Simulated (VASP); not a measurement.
SrTl, 2 atoms in the cell. The structure is trigonal, space group R-3m (No. 166). The conventional cell has a = 6.392 Å, b = 6.392 Å, c = 5.558 Å, α = 90.00°, β = 90.00°, γ = 120.00°. Within 3.9 Å of Sr (site symmetry -3m) lie 8 Tl at 2.78 to 3.80 Å. Within 3.9 Å of Tl (site symmetry -3m) lie 8 Sr at 2.78 to 3.80 Å.  This cell differs from its parent crystal: ratio of the length along [111] to the lengths across it x 0.71, volume and fractional coordinates fixed.

- Program: VASP 6.6.1
- Task: single point
- Functional: PBEsol
- Potentials or basis: VASP PAW PBE potentials, release 64 (Sr_sv, Tl_d)
- Cutoff: 520 eV
- k mesh: 14 × 14 × 14
- Occupations: gaussian, width 0.15 eV
- Spin: no spin polarisation
- Dipole correction: no
- Further INCAR settings: ALGO = Fast; EDIFF = 1e-06; NBANDS = 18

Potentials or basis: VASP PAW PBE potentials, release 64 (Sr_sv, Tl_d).

Command:

```console
$ cat potpaw_PBE.64/Sr_sv/POTCAR potpaw_PBE.64/Tl_d/POTCAR > POTCAR
$ mpirun -np 1 vasp_std > vasp.out
```

Hardware: 1 thread of Intel(R) Xeon(R) Platinum 8259CL CPU @ 2.50GHz (Skylake/Cascade Lake), on a shared host.

Estimate the wall time of this run.

Run time: 8.5 min on 1 thread of Intel(R) Xeon(R) Platinum 8259CL CPU @ 2.50GHz (Skylake/Cascade Lake), with other jobs on the host, peak memory 0.46 GiB. Counts: scf iterations 15, k points 288.
